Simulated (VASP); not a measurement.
Set up this calculation in VASP 6.6.1, as the native input.

| Quantity | Value |
| --- | --- |
| Task | relaxation of cell and atoms |
| Functional | r2SCAN |
| Potentials or basis | VASP PAW PBE potentials, release 64 (Ti_sv) |
| Cutoff | 550 eV |
| k mesh | 9 × 9 × 9 |
| Occupations | fermi-dirac, width 0.1 eV |
| Spin | no spin polarisation |
| Dipole correction | no |
| Further INCAR settings | ALGO = Normal; EDIFF = 1e-07; IBRION = 2; EDIFFG = -0.02; NSW = 50; ISIF = 3 |

The system is Ti.

```
CELL_PARAMETERS angstrom
1.64000 1.64000 1.64000
-1.64000 1.64000 1.64000
-1.64000 -1.64000 1.64000
ATOMIC_POSITIONS crystal
Ti 0.00000 0.00000 0.00000
```

This isn't the form of Ti at room conditions, which is hcp.

These files were run (other wordings do the same):

POSCAR

```
Ti
1.0
    1.6400000000      1.6400000000      1.6400000000
   -1.6400000000      1.6400000000      1.6400000000
   -1.6400000000     -1.6400000000      1.6400000000
Ti
1
Direct
    0.0000000000      0.0000000000      0.0000000000
```

INCAR.step1

```
ALGO = Normal
EDIFF = 1E-5
EDIFFG = -0.005
ENCUT = 550
GGA = PE
GGA_COMPAT = False
IBRION = 2
ISIF = 3
ISMEAR = -1
LASPH = True
LCHARG = False
LREAL = False
LWAVE = True
NELM = 120
NELMIN = 4
NSW = 100
PREC = Accurate
SIGMA = 0.1
```

INCAR.step2

```
ALGO = Normal
EDIFF = 1E-7
EDIFFG = -0.02
ENCUT = 550
GGA_COMPAT = False
IBRION = 2
ISIF = 3
ISMEAR = -1
ISTART = 1
LASPH = True
LCHARG = False
LMIXTAU = True
LREAL = False
LWAVE = False
METAGGA = R2SCAN
NELM = 120
NELMIN = 4
NSW = 50
PREC = Accurate
SIGMA = 0.1
```

KPOINTS

```
k-points
0
Gamma
  9 9 9
```

Potentials or basis: VASP PAW PBE potentials, release 64 (Ti_sv).

The run is started by

```sh
$ cat potpaw_PBE.64/Ti_sv/POTCAR > POTCAR
$ cp INCAR.step1 INCAR
$ mpirun -np 1 vasp_std > vasp.out
$ cp INCAR.step2 INCAR
$ mpirun -np 1 vasp_std > vasp.out
```

It gave:

| Quantity | Value |
| --- | --- |
| Relaxed volume | 17.35 Å³/atom |
| Relaxed cell | a = 2.825 Å, b = 2.825 Å, c = 2.825 Å, α = 70.53°, β = 109.47°, γ = 70.53° |
| Space group after relaxing (to 0.1 Å) | Im-3m (No. 229) |
| Energy gained by relaxing | 1.6 meV/atom |
| Ionic steps | 3 |
| Pressure after relaxing | 0.0 GPa |
| Band gap on the k mesh | zero (bands 6 and 7 overlap by 1.84 eV) |

Caveat: the PAW data sets were made with another functional, which shifts forces and pressure a little.

Wall time 2.3 min on 1 thread of Intel(R) Xeon(R) Processor (Emerald Rapids), with other jobs on the host, peak memory 0.15 GiB.
